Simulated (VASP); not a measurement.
Write the native input for VASP 6.6.1 that does the following.

* Task: relaxation of cell and atoms
* Functional: PBE
* Potentials or basis: VASP PAW PBE potentials, release 64 (Al, In_d, P, As)
* Cutoff: 600 eV
* k mesh: 4 × 4 × 4
* Occupations: gaussian, width 0.1 eV
* Spin: no spin polarisation
* Dipole correction: no
* Further INCAR settings: ALGO = Normal; EDIFF = 1e-06; IBRION = 2; EDIFFG = -0.04; NSW = 90; ISIF = 3

The structure of AlIn2As2P lies in POSCAR:

```
AlIn2As2P
1.0
    4.2281843600      0.0000000000      0.0000000000
    0.0000000000      4.2281843600      0.0000000000
    0.0000000000      0.0000000000      7.4488087400
Al In P As
1 2 1 2
Direct
    0.0000000000      0.0000000000      0.8513649400
    0.5000000000      0.5000000000      0.2165075500
    0.0000000000      0.0000000000      0.1842954900
    0.0000000000      0.0000000000      0.4642988600
    0.5000000000      0.0000000000      0.3596121300
    0.0000000000      0.5000000000      0.3596121300
```

The cell was generated, and may not be a known phase.

These files were run (other wordings do the same):

INCAR

```
PREC = Accurate
ENCUT = 600
EDIFF = 1E-6
ISMEAR = 0
SIGMA = 0.1
LREAL = False
LASPH = True
NELM = 60
ALGO = Normal
ISIF = 3
LWAVE = False
LCHARG = False
GGA = PE
IBRION = 2
NSW = 90
EDIFFG = -0.04
```

KPOINTS

```
Automatic mesh
0
Gamma
  4 4 4
```

Potentials or basis: VASP PAW PBE potentials, release 64 (Al, In_d, P, As).

Run with:

```bash
$ cat potpaw_PBE.64/Al/POTCAR potpaw_PBE.64/In_d/POTCAR potpaw_PBE.64/P/POTCAR potpaw_PBE.64/As/POTCAR > POTCAR
$ mpirun -np 1 vasp_std > vasp.out
```

Results of the run:

The relaxed volume is 32.93 Å³/atom and the relaxed cell is a = 4.696 Å, b = 4.696 Å, c = 8.959 Å, α = 90.00°, β = 90.00°, γ = 90.00°. The space group after relaxing (to 0.1 Å) is P4mm (No. 99), the energy gained by relaxing is 1789.3 meV/atom and the ionic steps are 25. The pressure after relaxing is 0.1 GPa, the largest force after relaxing is 0.039 eV/Å and the band gap on the k mesh is zero (bands 22 and 23 overlap by 0.63 eV).

Caveat: the k points lie up to 0.33 Å⁻¹ apart in the final cell, too coarse for converged energies and pressures of a metal; the volume moved by over 15 % at a fixed basis, so the end points are rough; semilocal functionals underestimate gaps, and a narrow one can read as zero; spin-orbit coupling is left out, which moves the levels of the heavy elements.

Wall time 31 min on 1 thread of Intel(R) Xeon(R) 6975P-C (Granite Rapids), with other jobs on the host, peak memory 0.33 GiB.
